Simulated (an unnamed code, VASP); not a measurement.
# Two plane-wave programs on I

```
I
1.0
     2.44303    1.41049    4.53031
    -2.44303    1.41049    4.53031
     0.00000   -2.82097    4.53031
I
2
Direct
  0.22754 0.22754 0.22754
  0.77246 0.77246 0.77246
```

Alike in both runs: task relaxation of cell and atoms; functional r2SCAN; k mesh 6 × 6 × 6; occupations gaussian, width 0.1 eV; no spin polarisation.

|  | VASP | unnamed code |
| --- | --- | --- |
| version | VASP 6.6.1 | unnamed code |
| potentials or method | VASP PAW PBE potentials, release 64 (I), cutoff 600 eV | scalar-relativistic, plane waves, PAW |
| valence electrons in the cell | 14 | 34 |

VASP gave:

- gap on the k mesh at the Fermi level, each at its own relaxed structure (eV): none
- relaxed volume (Å³/atom): 37.50
- relaxed cell length with the largest relative difference (Å): 4.311

**Question.** What did the unnamed code give for the same quantities?

**Answer.** gap on the k mesh at the Fermi level, each at its own relaxed structure (eV): none; relaxed volume (Å³/atom): 41.18; relaxed cell length with the largest relative difference (Å): 4.942.

VASP's potentials were made for PBE, not for r2SCAN. A gap of «none» marks a metal or a gap that the smearing closes. One of these differences is far larger than is usual between the two programs; its cause wasn't traced. VASP's potentials hold 14 valence electrons a cell and the unnamed code's 34, so a difference there can come from the potentials and not from the codes.

Neither program's run includes spin-orbit coupling. Noted on VASP's run: the volume moved by over 15 %.
